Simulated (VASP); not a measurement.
# TaF (C2/m) in VASP: further runs

The runs below take TaF through single point, relaxation of shape and atoms at fixed volume, relaxation of cell and atoms, with r2SCAN, PBE.

Program: VASP 6.6.1. These are calculated values, not measurements. Logs are shortened: lines on timing, memory, paths and dates and some standing lists are left out, and cuts for length are marked.

## 1. The cell of the first run

The structure is monoclinic, space group C2/m (No. 12). Conventional cell: a = 4.894 Å, b = 3.059 Å, c = 8.647 Å, α = 90.00°, β = 100.53°, γ = 90.00°. Ta (site symmetry m) has 3 F at 2.21 to 2.24 Å and 6 Ta at 2.84 to 2.89 Å within 2.9 Å. Within 2.9 Å of F (site symmetry m) lie 3 Ta at 2.21 to 2.24 Å and 4 F at 2.89 Å.

## 2. Single point, r2SCAN

File POSCAR:

```
TaF
1.0
    2.4467812620     -1.5295745322      0.0096145578
    2.4467812620      1.5295745322      0.0096145578
   -1.6131464108      0.0000000000      8.4950623103
Ta F
2 2
Direct
    0.8228665415      0.8228665415      0.1401111059
    0.1771334585      0.1771334585      0.8598888941
    0.2191299256      0.2191299256      0.3103109909
    0.7808700744      0.7808700744      0.6896890091
```

File INCAR.step1:

```
SYSTEM = TaF
ALGO = Normal ; EDIFF = 1E-4
ENCUT = 520 ; GGA = PE
ISMEAR = 0 ; LASPH = .True.
LCHARG = .False. ; LREAL = .False.
LWAVE = .True. ; NBANDS = 26
NELM = 80 ; PREC = Accurate
SIGMA = 0.1
```

File INCAR.step2:

```
SYSTEM = TaF
ALGO = Normal ; EDIFF = 1E-6
ENCUT = 520 ; ISIF = 2
ISMEAR = 0 ; ISTART = 1
LASPH = .True. ; LCHARG = .False.
LMIXTAU = .True. ; LREAL = .False.
LWAVE = .False. ; METAGGA = R2SCAN
NBANDS = 26 ; NELM = 80
PREC = Accurate ; SIGMA = 0.1
```

File KPOINTS:

```
k-points
0
Gamma
  14 14 6
  0 0 0
```

Potentials or basis: VASP PAW PBE potentials, release 64 (Ta_pv, F).

Started as:

```
> cat potpaw_PBE.64/Ta_pv/POTCAR potpaw_PBE.64/F/POTCAR > POTCAR
> cp INCAR.step1 INCAR
> mpirun -np 1 vasp_std > vasp.out
> cp INCAR.step2 INCAR
> mpirun -np 1 vasp_std > vasp.out
```

OUTCAR:

```text
SYSTEM = TaF
   EDIFF = 1E-6
   ENCUT = 520
   ISIF = 2
   ISMEAR = 0
   ISTART = 1
   LASPH = .True.
   LREAL = .False.
   METAGGA = R2SCAN
   NELM = 80
   PREC = Accurate

 ion  position               nearest neighbor table
   1  0.823  0.823  0.140-   3 2.21   3 2.24   3 2.24   2 2.84   2 2.84   2 3.23
   2  0.177  0.177  0.860-   4 2.21   4 2.24   4 2.24   1 2.84   1 2.84   1 3.23
   3  0.219  0.219  0.310-   1 2.21   1 2.24   1 2.24
   4  0.781  0.781  0.690-   2 2.21   2 2.24   2 2.24

  LATTYP: Found a base centered monoclinic cell.
 ALAT       =     4.8936003040
 B/A-ratio  =     0.6251325965
 C/A-ratio  =     1.7669747002
 COS(beta)  =    -0.1826965695

  Lattice vectors:

 A1 = (   2.4467812620,  -1.5295745322,   0.0096145578)
 A2 = (   2.4467812620,   1.5295745322,   0.0096145578)
 A3 = (  -1.6131464108,   0.0000000000,   8.4950623103)

Analysis of symmetry for initial positions (statically):
=====================================================================
 Subroutine PRICEL returns:
 Original cell was already a primitive cell.

 Routine SETGRP: Setting up the symmetry group for a
 base centered monoclinic supercell.

 Subroutine GETGRP returns: Found  4 space group operations
 (whereof  4 operations were pure point group operations)
 out of a pool of  4 trial point group operations.

The static configuration has the point symmetry C_2h.

Analysis of symmetry for dynamics (positions and initial velocities):
=====================================================================
 Subroutine PRICEL returns:
 Original cell was already a primitive cell.

 Routine SETGRP: Setting up the symmetry group for a
 base centered monoclinic supercell.

 Subroutine GETGRP returns: Found  4 space group operations
 (whereof  4 operations were pure point group operations)
 out of a pool of  4 trial point group operations.

The dynamic configuration has the point symmetry C_2h.

 Subroutine INISYM returns: Found  4 space group operations
 (whereof  4 operations are pure point group operations),
 and found     1 'primitive' translations

----------------------------------------------------------------------------------------

                                     Primitive cell

  volume of cell :      63.6336

[... 83 lines left out ...]
   PREC   = accura    normal or accurate (medium, high low for compatibility)
   ISTART =      1    job   : 0-new  1-cont  2-samecut
   ICHARG =      0    charge: 1-file 2-atom 10-const
   ISPIN  =      1    spin polarized calculation?
   LNONCOLLINEAR =      F non collinear calculations
   LSORBIT =      F    spin-orbit coupling
   LASPH  =      T    aspherical Exc in radial PAW
   ENCUT  =  520.0 eV  38.22 Ry    6.18 a.u.   5.37  5.37 16.08*2*pi/ulx,y,z
   NELM   =     80;   NELMIN=  2; NELMDL=  0     # of ELM steps
   EDIFF  = 0.1E-05   stopping-criterion for ELM
   LREAL  =      F    real-space projection
   EDIFFG = 0.1E-04   stopping-criterion for IOM
   NSW    =      0    number of steps for IOM
   IBRION =     -1    ionic relax: 0-MD 1-quasi-New 2-CG
   NFREE  =      0    steps in history (QN), initial steepest desc. (CG)
   ISIF   =      2    stress and relaxation
   ISYM   =      2    0-nonsym 1-usesym 2-fastsym
   POTIM  = 0.5000    time-step for ionic-motion
   TEBEG  =    0.0;   TEEND  =   0.0 temperature during run
   PSTRESS=    0.0 pullay stress
   NELECT =      36.0000    total number of electrons
   NUPDOWN=      -1.0000    fix difference up-down
   EMIN   =  10.00;   EMAX   =-10.00  energy-range for DOS
   EFERMI =   0.00;   METHOD = LEGACY
   ISMEAR =     0;   SIGMA  =   0.10  broadening in eV -4-tet -1-fermi 0-gaus
   EFERMI_NEDOS =   21; number of points for ismear=-14 and -15
   IALGO  =     38    algorithm
   IMIX   =      4    mixing-type and parameters
     AMIX     =   0.40;   BMIX     =  1.00
     AMIX_MAG =   1.60;   BMIX_MAG =  1.00
  volume/ion in A,a.u.               =      15.91       107.36
  Fermi-wavevector in a.u.,A,eV,Ry     =   1.353984  2.558659 24.943193  1.833273
  Thomas-Fermi vector in A             =   2.481194
   LORBIT       =      0    0 simple, 1 ext, 2 COOP (PROOUT), +10 PAW based schemes
   METAGGA = R2SCAN    functional components
   LHFCALC =     F    Hartree Fock is set to
   AEXX    =    0.0000 exact exchange contribution
   IVDW    =     0    specifies the selected vdW correction
   LEPSILON=     F    determine dielectric tensor
   LRPA    =     F    only Hartree local field effects (RPA)
 non-spin polarized calculation
 Gauss-broadening in eV      SIGMA  =   0.10
  energy-cutoff  :      520.00
  volume of cell :       63.63
 maximum number of plane-waves:      1740
 NGX is ok and might be reduce to    24

 number of electron      35.9999997 magnetization

 Free energy of the ion-electron system (eV)
  ---------------------------------------------------
  ext. energy  EPLUGINS =         0.00000000
  ---------------------------------------------------
  free energy    TOTEN  =      -110.88168612 eV

  energy without entropy =     -110.87785070  energy(sigma->0) =     -110.87976841

 E-fermi :   4.0778     XC(G=0): -11.1284

 val. band max:        4.0290338933   @ k =  -0.2143   0.1429   0.5000
 cond. band min:       4.1703120586   @ k =  -0.0714  -0.1429   0.1667
 fundamental gap:      0.1412781653
 Fermi energy:         4.0777967736

 k-point     1 :       0.0000    0.0000    0.0000
  band No.  band energies     occupation
      1     -32.8673      2.00000
      2     -32.2542      2.00000
      3     -31.9982      2.00000
      4     -31.8360      2.00000
      5     -31.6879      2.00000
      6     -31.6767      2.00000
[... 685 lines left out ...]
     25       8.4664      0.00000
     26       9.2560      0.00000

 [... further k-points ...]
[... 5 lines left out ...]
  --------------------------------------------------------------------------------------
  -------------------------------------------------------------------------------------
  Total       -1.3410345     -1.3720274     -1.1941733      0.0000000      0.0000000      0.0711317
  in kB      -33.7648058    -34.5451487    -30.0671075      0.0000000      0.0000000      1.7909665
  external PRESSURE =     -32.7923540 kB  Pullay stress =       0.0000000 kB

 VOLUME and BASIS-vectors are now :
 -----------------------------------------------------------------------------
  energy-cutoff  :      520.00
  volume of cell :       63.63
      direct lattice vectors                 reciprocal lattice vectors
     2.446781262 -1.529574532  0.009614558     0.204197734 -0.326888288  0.038775565
     2.446781262  1.529574532  0.009614558     0.204197734  0.326888288  0.038775565
    -1.613146411  0.000000000  8.495062310    -0.000462215  0.000000000  0.117627669

 POSITION                                       TOTAL-FORCE (eV/Angst)
 -----------------------------------------------------------------------------------
      3.80073      0.00000      1.20608        -0.026137      0.000000      0.175622
     -0.52031      0.00000      7.30822         0.026137      0.000000     -0.175622
      0.57175      0.00000      2.64032         0.025427      0.000000     -0.251050
      2.70867      0.00000      5.87397        -0.025427      0.000000      0.251050
 -----------------------------------------------------------------------------------
    total drift:                               -0.000000     -0.000000      0.000000

  FREE ENERGIE OF THE ION-ELECTRON SYSTEM (eV)
  ---------------------------------------------------
  free  energy   TOTEN  =      -110.8816861202 eV

  energy  without entropy=     -110.8778507040  energy(sigma->0) =     -110.87976841
```

OUTCAR.step1:

```text
SYSTEM = TaF
   EDIFF = 1E-4
   ENCUT = 520
   GGA = PE
   ISMEAR = 0
   LASPH = .True.
   LREAL = .False.
   NELM = 80
[... 926 lines left out ...]
     -0.52031      0.00000      7.30822         0.006909      0.000000      0.038291
      0.57175      0.00000      2.64032         0.007428      0.000000      0.035482
      2.70867      0.00000      5.87397        -0.007428      0.000000     -0.035482
 -----------------------------------------------------------------------------------
    total drift:                               -0.000000     -0.000000      0.000000

  FREE ENERGIE OF THE ION-ELECTRON SYSTEM (eV)
  ---------------------------------------------------
  free  energy   TOTEN  =       -34.0528982672 eV

  energy  without entropy=      -34.0469028425  energy(sigma->0) =      -34.04990055
```

Run time: 12 min. Hardware: 1 thread of Intel Xeon Platinum 8488C (Sapphire Rapids), shared host; peak memory 0.53 GiB.

What came out:

* Free energy: -110.8817 eV
* Pressure: -3.3 GPa
* Largest force: 0.252 eV/Å
* Band gap on the k mesh: zero (bands 18 and 19 overlap by 1.19 eV)

Forces on the atoms (eV/Å):
```
Ta  -0.026  0.000  0.176
Ta   0.026  0.000 -0.176
F    0.025  0.000 -0.251
F   -0.025  0.000  0.251
```

Stress tensor (GPa, compression positive):
```
-3.38  0.00  0.18
 0.00 -3.45  0.00
 0.18  0.00 -3.01
```

Levels at points of the mesh, in eV from the Fermi level:
| k point | band 15 | band 16 | band 17 | band 18 | band 19 | band 20 | band 21 | band 22 |
| --- | --- | --- | --- | --- | --- | --- | --- | --- |
| (0.00, 0.00, 0.00) | -5.66 | -3.84 | -1.09 | -0.86 | -0.26 | 1.22 | 1.35 | 1.97 |
| (0.50, 0.00, 0.00) | -3.73 | -3.47 | -2.99 | -1.47 | 2.56 | 3.16 | 3.67 | 4.48 |
| (0.50, 0.50, 0.00) | -3.80 | -3.24 | -2.98 | 0.54 | 0.66 | 2.93 | 4.13 | 4.58 |
| (0.00, 0.00, 0.50) | -5.48 | -3.97 | -1.09 | -0.86 | -0.26 | 1.22 | 1.30 | 1.98 |
| (0.50, 0.00, 0.50) | -3.75 | -3.44 | -2.99 | -1.47 | 2.56 | 3.17 | 3.71 | 4.49 |
| (0.50, 0.50, 0.50) | -3.79 | -3.22 | -3.00 | 0.54 | 0.65 | 2.98 | 4.13 | 4.57 |

Caveat: the cell stands under tension; the PAW data sets were made with another functional, which shifts forces and pressure a little; spin-orbit coupling is left out, which moves the levels of the heavy elements.

## 3. Relaxation of shape and atoms at fixed volume, PBE (14.48 Å³/atom)

This run uses another cell than the first one, of 14.48 Å³/atom.

File INCAR:

```
  PREC = Accurate
  ENCUT = 600
  EDIFF = 1E-6
  ISMEAR = 0
  SIGMA = 0.1
  LREAL = F
  LASPH = T
  NELM = 80
  ALGO = Normal
  ISIF = 4
  LWAVE = F
  LCHARG = F
  GGA = PE
  IBRION = 2
  NSW = 50
  EDIFFG = -0.01
```

File KPOINTS:

```
Automatic mesh
0
Gamma
  14 14 6
```

File POSCAR:

```
TaF
1.0
    2.4137840598     -1.5116104255      0.0155036297
    2.4137840598      1.5116104255      0.0155036297
   -1.5686561897      0.0000000000      7.9251523518
Ta F
2 2
Direct
    0.8240738370      0.8240738370      0.1484375383
    0.1759261630      0.1759261630      0.8515624617
    0.2223719064      0.2223719064      0.3287701444
    0.7776280936      0.7776280936      0.6712298556
```

Potentials or basis: VASP PAW PBE potentials, release 64 (Ta_pv, F).

Started as:

```
> cat potpaw_PBE.64/Ta_pv/POTCAR potpaw_PBE.64/F/POTCAR > POTCAR
> mpirun -np 1 vasp_std > vasp.out
```

Run time: 24 min. Hardware: 1 thread of Intel Xeon Platinum 8488C (Sapphire Rapids), shared host; peak memory 0.55 GiB.

It converged, with:

```yaml
Free_energy: -34.0318 eV
Energy_gained_by_relaxing: 8.1 meV/atom
Ionic_steps: 12
Pressure_after_relaxing: 1.8 GPa
Largest_force_after_relaxing: 0.006 eV/Å
Band_gap_on_the_k_mesh: zero (bands 18 and 19 overlap by 1.09 eV)
```

Forces in eV/Å, atoms in the order of the input:
```
Ta   0.006  0.000  0.001
Ta  -0.006  0.000 -0.001
F    0.002  0.000  0.001
F   -0.002  0.000 -0.001
```

The path:
```
step  energy change (eV)  largest force (eV/Å)  pressure (GPa)  volume (Å³)
   1              0.0000                0.4154            6.91        57.91
   2             -0.0112                0.2936            5.53        57.91
   3             -0.0124                0.4340            4.95        57.91
   4             -0.0194                0.3275            4.28        57.91
   5             -0.0298                0.0468            2.33        57.91
   6             -0.0300                0.0510            2.01        57.91
   7             -0.0315                0.0415            1.96        57.91
   8             -0.0323                0.0288            1.90        57.91
   9             -0.0324                0.0289            1.85        57.91
  10             -0.0324                0.0376            1.83        57.91
  11             -0.0325                0.0126            1.83        57.91
  12             -0.0325                0.0061            1.82        57.91
```

Final structure:
```yaml
crystal:
  lattice:
    - [2.43553, -1.52638, 0.01508]
    - [2.43553, 1.52638, 0.01508]
    - [-1.58310, 0.00000, 7.77847]
  atoms:
    - { symbol: Ta, position: [0.82497, 0.82497, 0.15255] }
    - { symbol: Ta, position: [0.17503, 0.17503, 0.84745] }
    - { symbol: F, position: [0.22560, 0.22560, 0.33838] }
    - { symbol: F, position: [0.77440, 0.77440, 0.66162] }
```

Levels at points of the mesh, in eV from the Fermi level:
```tsv
k point	band 16	band 17	band 18	band 19	band 20	band 21
(0.00, 0.00, 0.00)	-3.55	-1.03	-0.85	-0.27	1.11	1.23
(0.50, 0.00, 0.00)	-3.32	-2.86	-1.36	2.36	2.92	3.32
(0.50, 0.50, 0.00)	-3.12	-2.83	0.43	0.59	2.56	4.02
(0.00, 0.00, 0.50)	-3.86	-1.03	-0.87	-0.26	1.10	1.15
(0.50, 0.00, 0.50)	-3.25	-2.86	-1.36	2.35	2.92	3.42
(0.50, 0.50, 0.50)	-3.08	-2.90	0.45	0.57	2.67	4.02
```

Caveat: spin-orbit coupling is left out, which moves the levels of the heavy elements.

## 4. Relaxation of cell and atoms, PBE

This run uses another cell than the first one, of 15.29 Å³/atom.

File INCAR:

```
SYSTEM = TaF
ALGO = Normal
EDIFF = 1E-6
EDIFFG = -0.01
ENCUT = 600
GGA = PE
IBRION = 2
ISIF = 3
ISMEAR = 0
LASPH = .True.
LCHARG = .False.
LREAL = .False.
LWAVE = .False.
NELM = 80
NSW = 100
PREC = Accurate
SIGMA = 0.1
```

File KPOINTS:

```
k-points
0
Gamma
  14 14 6
  0 0 0
```

File POSCAR:

```
TaF
1.0
    2.4433739086     -1.5330187497      0.0000000000
    2.4433739086      1.5330187497      0.0000000000
   -1.6429701631      0.0000000000      8.1614526403
Ta F
2 2
Direct
    0.8269974417      0.8269974417      0.1455191595
    0.1730025583      0.1730025583      0.8544808405
    0.2283017826      0.2283017826      0.3227137098
    0.7716982174      0.7716982174      0.6772862902
```

Potentials or basis: VASP PAW PBE potentials, release 64 (Ta_pv, F).

Started as:

```
> cat potpaw_PBE.64/Ta_pv/POTCAR potpaw_PBE.64/F/POTCAR > POTCAR
> mpirun -np 1 vasp_std > vasp.out
```

OUTCAR:

```text
SYSTEM = TaF
   EDIFF = 1E-6
   EDIFFG = -0.01
   ENCUT = 600
   GGA = PE
   IBRION = 2
   ISIF = 3
   ISMEAR = 0
   LASPH = .True.
   LREAL = .False.
   NELM = 80
   NSW = 100
   PREC = Accurate

 ion  position               nearest neighbor table
   1  0.827  0.827  0.146-   3 2.21   3 2.24   3 2.24   2 2.84   2 2.84   2 3.22
   2  0.173  0.173  0.854-   4 2.21   4 2.24   4 2.24   1 2.84   1 2.84   1 3.22
   3  0.228  0.228  0.323-   1 2.21   1 2.24   1 2.24
   4  0.772  0.772  0.677-   2 2.21   2 2.24   2 2.24

  LATTYP: Found a base centered monoclinic cell.
 ALAT       =     4.8867478172
 B/A-ratio  =     0.6274188098
 C/A-ratio  =     1.7036242919
 COS(beta)  =    -0.1973494521

  Lattice vectors:

 A1 = (   2.4433739086,  -1.5330187497,   0.0000000000)
 A2 = (   2.4433739086,   1.5330187497,   0.0000000000)
[... 294 lines left out ...]

 number of electron      36.0000014 magnetization

 Free energy of the ion-electron system (eV)
  ---------------------------------------------------
  ext. energy  EPLUGINS =         0.00000000
  ---------------------------------------------------
  free energy    TOTEN  =       -34.05461597 eV

  energy without entropy =      -34.04850189  energy(sigma->0) =      -34.05155893

 E-fermi :   4.5633     XC(G=0): -10.7598

 val. band max:        4.5583446018   @ k =  -0.2857  -0.3571   0.1667
 cond. band min:       4.6006774697   @ k =  -0.3571   0.3571   0.5000
 fundamental gap:      0.0423328679
 Fermi energy:         4.5633081727

 k-point     1 :       0.0000    0.0000    0.0000
  band No.  band energies     occupation
      1     -31.1348      2.00000
      2     -30.5531      2.00000
      3     -30.2862      2.00000
      4     -30.1295      2.00000
      5     -29.9923      2.00000
      6     -29.9809      2.00000
[... 589 lines left out ...]
     21       6.4533      0.00000
     22       6.7924      0.00000

 [... further k-points ...]
[... 5 lines left out ...]
  --------------------------------------------------------------------------------------
  -------------------------------------------------------------------------------------
  Total        0.0270662      0.0141638      0.0134657      0.0000000      0.0000000     -0.0099874
  in kB        0.7080288      0.3705127      0.3522521      0.0000000      0.0000000     -0.2612620
  external PRESSURE =       0.4769312 kB  Pullay stress =       0.0000000 kB
[... 19 lines left out ...]
  FREE ENERGIE OF THE ION-ELECTRON SYSTEM (eV)
  ---------------------------------------------------
  free  energy   TOTEN  =       -34.0546159656 eV

  energy  without entropy=      -34.0485018917  energy(sigma->0) =      -34.05155893

 reached required accuracy - stopping structural energy minimisation
```

It took 11 min on 1 thread of Intel Xeon Platinum 8488C (Sapphire Rapids), shared host; peak memory 0.57 GiB.

What came out:

* Free energy: -34.0546 eV
* Relaxed volume: 15.31 Å³/atom
* Relaxed cell: a = 2.886 Å, b = 2.886 Å, c = 8.342 Å, α = 99.67°, β = 99.67°, γ = 64.04°
* Space group after relaxing (to 0.1 Å): C2/m (No. 12)
* Energy gained by relaxing: 0.1 meV/atom
* Ionic steps: 4
* Pressure after relaxing: 0.0 GPa
* Largest force after relaxing: 0.008 eV/Å
* Band gap on the k mesh: zero (bands 18 and 19 overlap by 1.06 eV)

Forces on the atoms (eV/Å):
```
Ta   0.000  0.000 -0.007
Ta   0.000  0.000  0.007
F   -0.002  0.000 -0.008
F    0.002  0.000  0.008
```

The path:
```
step  energy change (eV)  largest force (eV/Å)  pressure (GPa)  volume (Å³)
   1              0.0000                0.0256            0.28        61.14
   2             -0.0001                0.0455           -0.39        61.38
   3             -0.0003                0.0170           -0.12        61.28
   4             -0.0004                0.0083            0.05        61.25
```

Final structure:
```
Ta F
1.0
     2.44724   -1.53041   -0.00117
     2.44724    1.53041   -0.00117
    -1.64947    0.00000    8.17734
Ta F
2 2
Direct
  0.82678 0.82678 0.14557
  0.17322 0.17322 0.85443
  0.22834 0.22834 0.32275
  0.77166 0.77166 0.67725
```

Levels at points of the mesh, in eV from the Fermi level:
| k point | band 16 | band 17 | band 18 | band 19 | band 20 | band 21 |
| --- | --- | --- | --- | --- | --- | --- |
| (0.00, 0.00, 0.00) | -3.57 | -1.00 | -0.82 | -0.25 | 1.07 | 1.19 |
| (0.50, 0.00, 0.00) | -3.27 | -2.84 | -1.34 | 2.31 | 2.90 | 3.30 |
| (0.50, 0.50, 0.00) | -3.09 | -2.83 | 0.43 | 0.57 | 2.56 | 3.96 |
| (0.00, 0.00, 0.50) | -3.78 | -1.00 | -0.83 | -0.25 | 1.07 | 1.11 |
| (0.50, 0.00, 0.50) | -3.23 | -2.84 | -1.34 | 2.30 | 2.90 | 3.35 |
| (0.50, 0.50, 0.50) | -3.05 | -2.87 | 0.44 | 0.57 | 2.62 | 3.96 |

Caveat: spin-orbit coupling is left out, which moves the levels of the heavy elements.

(Continued in part 2 of 2.)

The gap in the log of VASP goes by the Fermi energy; the results here count the filled bands.